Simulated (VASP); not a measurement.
Wanted: the native input for a VASP 6.6.1 run.

| Item | Value |
| --- | --- |
| Task | single point |
| Functional | LDA |
| Potentials or basis | VASP PAW LDA potentials, release 64 (Zn, O) |
| Cutoff | 520 eV |
| k mesh | 12 × 12 × 1 |
| Occupations | gaussian, width 0.02 eV |
| Spin | no spin polarisation |
| Dipole correction | yes |
| Further INCAR settings | ALGO = Normal; EDIFF = 1e-06; NBANDS = 16; NELMDL = -8 |

The structure of ZnO lies in POSCAR:

```
ZnO
1.0
    3.0370000000      0.0000000000      0.0000000000
   -1.5185000000      2.6301191513      0.0000000000
    0.0000000000      0.0000000000     28.0000000000
Zn O
1 1
Direct
    0.3333333333      0.6666666667      0.5025535714
    0.6666666667      0.3333333333      0.4974464286
```

One way to write it, as run:

INCAR

```
PREC = Accurate
ENCUT = 520
EDIFF = 1E-6
ISMEAR = 0
SIGMA = 0.02
LREAL = False
LASPH = True
NELM = 120
ALGO = Normal
ISIF = 2
LWAVE = False
LCHARG = False
LDIPOL = True
IDIPOL = 3
DIPOL = 0.5 0.5 0.500
NBANDS = 16
GGA_COMPAT = False
NELMDL = -8
```

KPOINTS

```
Automatic mesh
0
Gamma
  12 12 1
```

Potentials or basis: VASP PAW LDA potentials, release 64 (Zn, O).

Run with:

```sh
$ cat potpaw_LDA.64/Zn/POTCAR potpaw_LDA.64/O/POTCAR > POTCAR
$ mpirun -np 1 vasp_std > vasp.out
```

Results of the run:

| Item | Value |
| --- | --- |
| Largest force | 0.123 eV/Å |
| Band gap on the k mesh | 1.50 eV |

Run time: 92 s on 1 thread of Intel Xeon 8481C, with other jobs on the host, peak memory 0.3 GiB.
